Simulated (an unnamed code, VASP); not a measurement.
## Al4NiPd3 in VASP and in the unnamed code

```
CELL_PARAMETERS angstrom
4.27674 0.00000 0.00000
0.00000 4.27674 0.00000
0.00000 0.00000 6.11941
ATOMIC_POSITIONS crystal
Al 0.50000 0.00000 0.75910
Al 0.00000 0.50000 0.75910
Al 0.50000 0.00000 0.24090
Al 0.00000 0.50000 0.24090
Ni 0.50000 0.50000 0.00000
Pd 0.00000 0.00000 0.00000
Pd 0.00000 0.00000 0.50000
Pd 0.50000 0.50000 0.50000
```

Alike in both runs: functional PBE; k mesh 10 × 10 × 6; occupations gaussian, width 0.1 eV; no spin polarisation.

The unnamed code relaxed the structure, and its values are those at the end. VASP's run is a single point on that final structure, the one shown.

|  | VASP | unnamed code |
| --- | --- | --- |
| version | VASP 6.6.1 | unnamed code |
| potentials or method | VASP PAW PBE potentials, release 64 (Al, Ni, Pd), cutoff 520 eV | scalar-relativistic, plane waves, PAW |
| valence electrons in the cell | 52 | 84 |

|  | VASP | unnamed code | unnamed code less VASP |
| --- | --- | --- | --- |
| gap on the k mesh at the Fermi level (eV) | none | none | - |
| pressure (GPa) | 0.0 | 0.0 | +0.01 |

A gap of «none» marks a metal or a gap that the smearing closes. VASP's potentials hold 52 valence electrons a cell and the unnamed code's 84, so a difference there can come from the potentials and not from the codes.

Time and hardware:

- unnamed code: 221 s of wall time on 1 thread of an AMD EPYC 7571, started by `dft run input.yaml --threads 1 --pin off --max-ram 2560MiB --backend cpu --events-out ev --progress --plain --runs-dir out`.

Each run was timed once on a host shared with other jobs, which can slow it. The unnamed code's time covers its whole relaxation, of 4 steps. The unnamed code was a development build. These times show the scale of the cost.
